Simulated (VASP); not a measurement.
A run of VASP 6.6.1 is set up as follows.

File INCAR:

```
SYSTEM = TiO2
ALGO     = Normal         ! electronic algorithm
EDIFF    = 1E-6           ! SCF threshold, eV
ENCUT    = 1340           ! plane-wave cutoff, eV
GGA_COMPAT= .False.      
ISIF     = 2              ! what is computed and relaxed
ISMEAR   = 0              ! smearing method
LASPH    = .True.         ! aspherical terms in the spheres
LCHARG   = .False.        ! write CHGCAR
LREAL    = .False.        ! projectors in reciprocal space
LWAVE    = .False.        ! write WAVECAR
NBANDS   = 60             ! bands
NELM     = 120            ! most SCF steps
PREC     = Accurate       ! precision mode
SIGMA    = 0.02           ! smearing width, eV
```

The input KPOINTS:

```
k-points
0
Gamma
  6 4 6
  0 0 0
```

POSCAR

```
TiO2
1.0
    4.4384449865      0.0000000000      0.0000000000
    0.0000000000      5.3439083755      0.0000000000
    0.0000000000      0.0000000000      4.7701660725
Ti O
4 8
Direct
    0.5000000000      0.6759843771      0.7500000000
    0.0000000000      0.8240156229      0.2500000000
    0.5000000000      0.3240156229      0.2500000000
    0.0000000000      0.1759843771      0.7500000000
    0.7312634993      0.6125271289      0.0792509790
    0.2312634993      0.8874728711      0.9207490210
    0.7687365007      0.8874728711      0.5792509790
    0.2687365007      0.6125271289      0.4207490210
    0.7312634993      0.3874728711      0.5792509790
    0.2312634993      0.1125271289      0.4207490210
    0.7687365007      0.1125271289      0.0792509790
    0.2687365007      0.3874728711      0.9207490210
```

Potentials or basis: VASP PAW LDA potentials, release 64 (Ti_sv, O_h).

Run with:

```sh
$ cat potpaw_LDA.64/Ti_sv/POTCAR potpaw_LDA.64/O_h/POTCAR > POTCAR
$ mpirun -np 1 vasp_std > vasp.out
```

Problem. Estimate the band gap on the k mesh.

Solution. 2.83 eV (least direct gap 2.86 eV).

Problem. Predict the largest force.

Solution. 0.058 eV/Å.

Problem. Predict the pressure.

Solution. 13.2 GPa.

Stress tensor (GPa, compression positive):
```
13.24  0.00  0.00
 0.00 13.07  0.00
 0.00  0.00 13.29
```

Caveat: the cell stands under pressure. A k mesh can miss the band edges.

Run time: the LDA single point behind this (12 atoms in its input) took 30 min (wall time) on one MPI rank of Intel Xeon 6975P-C (Granite Rapids). The host was shared with other jobs, which can slow a run.
